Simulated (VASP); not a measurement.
## VO2: single point with LDA

Crystal: VO2.

```xyz
6
Lattice="4.5956 0.0000 0.0000 0.0000 4.5956 0.0000 0.0000 0.0000 3.1042" Properties=species:S:1:pos:R:3 pbc="T T T"
V     2.2978    2.2978    1.5521
V     0.0000    0.0000    0.0000
O     0.9208    3.6748    1.5521
O     3.6748    0.9208    1.5521
O     3.2186    3.2186    0.0000
O     1.3770    1.3770    0.0000
```

```
Program                : VASP 6.6.1
Task                   : single point
Functional             : LDA
Potentials or basis    : VASP PAW LDA potentials, release 64 (V_sv, O)
Cutoff                 : 600 eV
k mesh                 : 6 × 6 × 9
Occupations            : fermi-dirac, width 0.05 eV
Spin                   : collinear spin, ferromagnetic start
Starting moments       : [2.0, 2.0, 0.0, 0.0, 0.0, 0.0] μB
Dipole correction      : no
Further INCAR settings : ALGO = Normal; EDIFF = 1e-06; NBANDS = 38
```

```yaml
Pressure: -31.5 GPa
Largest_force: 0.339 eV/Å
Band_gap_on_the_k_mesh: zero (filled and empty bands overlap)
Net_moment: 2.00 μB per cell
Site_moments: V +1.05; O -0.06 μB
Valence_electrons_inside_the_program's_atomic_spheres: V 11.31; O 4.95
```

Forces in eV/Å, atoms in the order of the input:
```
V    0.000  0.000  0.000
V    0.000  0.000  0.000
O   -0.240  0.240  0.000
O    0.240 -0.240  0.000
O   -0.240 -0.240  0.000
O    0.240  0.240  0.000
```

Stress tensor (GPa, compression positive):
```
-25.23   0.00   0.00
  0.00 -25.23   0.00
  0.00   0.00 -43.99
```

Levels at points of the mesh, in eV from the Fermi level:
Spin up:
| k point | band 24 | band 25 | band 26 | band 27 | band 28 | band 29 |
| --- | --- | --- | --- | --- | --- | --- |
| (0.00, 0.00, 0.00) | -0.98 | -0.69 | -0.46 | -0.34 | -0.32 | -0.32 |
| (0.50, 0.00, 0.00) | -1.70 | -0.12 | -0.12 | 0.35 | 0.35 | 0.83 |
| (0.50, 0.50, 0.00) | -2.30 | -0.65 | -0.65 | -0.30 | -0.30 | 1.21 |
Spin down:
| k point | band 22 | band 23 | band 24 | band 25 | band 26 | band 27 |
| --- | --- | --- | --- | --- | --- | --- |
| (0.00, 0.00, 0.00) | -1.57 | -1.57 | -1.10 | 0.36 | 0.47 | 0.58 |
| (0.50, 0.00, 0.00) | -3.06 | -1.79 | -1.79 | 0.85 | 0.85 | 1.23 |
| (0.50, 0.50, 0.00) | -2.70 | -2.34 | -2.34 | 0.35 | 0.35 | 0.67 |

It took 5.1 min on 1 thread of Intel(R) Xeon(R) Platinum 8375C CPU @ 2.90GHz (Ice Lake), with other jobs on the host, peak memory 0.33 GiB.

Caveat: the stress differs along the axes, from -44 to -25 GPa; semilocal functionals often make such compounds metallic where correlation or magnetic order opens a gap, which also shifts bond lengths. With open d or f shells a metallic result of LDA can be an artefact of self-interaction; +U or a hybrid may open a gap.
